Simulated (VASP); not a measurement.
## ZrB: elastic constants with PBE

ZrB:

```xyz
2
Lattice="0.0000 2.4159 2.4159 2.4159 0.0000 2.4159 2.4159 2.4159 0.0000" Properties=species:S:1:pos:R:3 pbc="T T T"
Zr    0.0000    0.0000    0.0000
B     2.4159    2.4159    2.4159
```

| Quantity | Value |
| --- | --- |
| Program | VASP 6.6.1 |
| Task | elastic constants |
| Functional | PBE |
| Potentials or basis | VASP PAW PBE potentials, release 64 (Zr_sv, B) |
| Cutoff | 600 eV |
| k mesh | 16 × 16 × 16 |
| Occupations | fermi-dirac, width 0.15 eV |
| Spin | no spin polarisation |
| Dipole correction | no |
| Ions in elastic constants | relaxed |
| Further INCAR settings | ALGO = Normal; EDIFF = 1e-08; NBANDS = 14; IBRION = 6; POTIM = 0.015; NSW = 1; ISIF = 3 |

```yaml
Elastic_constants_C11_C12_C44: 420, 75, 55 GPa
Voigt_bulk_modulus: 190 GPa
Highest_phonon_frequency_at_Γ: 459 cm⁻¹
```

Phonon frequencies in cm⁻¹ (negative: imaginary):
| q point | frequencies |
| --- | --- |
| (0.000, 0.000, 0.000) | 0 0 0 459 459 459 |

Elastic tensor in Voigt notation (GPa, in the Cartesian axes of the cell as first typed):
```
420  75  75   0   0   0
 75 420  75   0   0   0
 75  75 420   0   0   0
  0   0   0  55   0   0
  0   0   0   0  55   0
  0   0   0   0   0  55
```

Clamped-ion elastic tensor (GPa):
```
420  75  75   0   0   0
 75 420  75   0   0   0
 75  75 420   0   0   0
  0   0   0  55   0   0
  0   0   0   0  55   0
  0   0   0   0   0  55
```

Wall time 85 min on 1 thread of Intel Xeon 8259CL, on a shared host, peak memory 0.93 GiB.

Pressure term: the cell is under a pressure of 8.1 GPa, the mean of the first three numbers on the first "in kB" line of OUTCAR. VASP's IBRION = 6 tables leave the pressure out of the nine constants of the upper-left block (C11, C12, …, C33). This is a convention, and it matters only for a stressed cell: the moduli and the test of stability need the slopes of stress against strain, which include it. So 8.1 GPa was added to those nine, and the others, such as C44, are unchanged. That makes C11 420 GPa in place of 412, and the Voigt bulk modulus 190 GPa in place of 182.

Caveat: the cell is under stress, which shifts elastic constants.
